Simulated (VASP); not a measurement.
## CsH: single point with PBE

CsH:

```
Cs H
1.0
     0.00000    3.49517    3.49517
     3.49517    0.00000    3.49517
     3.49517    3.49517    0.00000
Cs H
1 1
Direct
  0.00000 0.00000 0.00000
  0.25000 0.25000 0.25000
```

```yaml
Program: VASP 6.6.1
Task: single point
Functional: PBE
Potentials_or_basis: VASP PAW PBE potentials, release 64 (Cs_sv, H)
Cutoff: 500 eV
k_mesh: 6 × 6 × 6
Occupations: gaussian, width 0.01 eV
Spin: no spin polarisation
```

The pressure is 0.0 GPa and the band gap on the k mesh is 2.88 eV (least direct gap 2.91 eV).

Levels at points of the mesh, in eV from the valence-band top:
| k point | band 2 | band 3 | band 4 | band 5 | band 6 | band 7 | band 8 | band 9 |
| --- | --- | --- | --- | --- | --- | --- | --- | --- |
| (0.00, 0.00, 0.00) | -7.79 | -7.79 | -7.79 | -1.05 | 4.22 | 5.09 | 5.09 | 5.09 |
| (0.50, 0.00, 0.00) | -8.18 | -7.84 | -7.84 | -0.28 | 3.65 | 5.02 | 5.02 | 6.40 |
| (0.50, 0.50, 0.00) | -8.17 | -7.92 | -7.92 | -0.03 | 2.88 | 4.35 | 7.61 | 7.61 |

Wall time 18 s on 1 thread of Intel Xeon 8481C, on a shared host, peak memory 0.2 GiB.

Caveat: the structure was generated, so it needn't be the stable form of CsH; spin-orbit coupling is left out, which moves the levels of the heavy elements. A k mesh can miss the band edges.
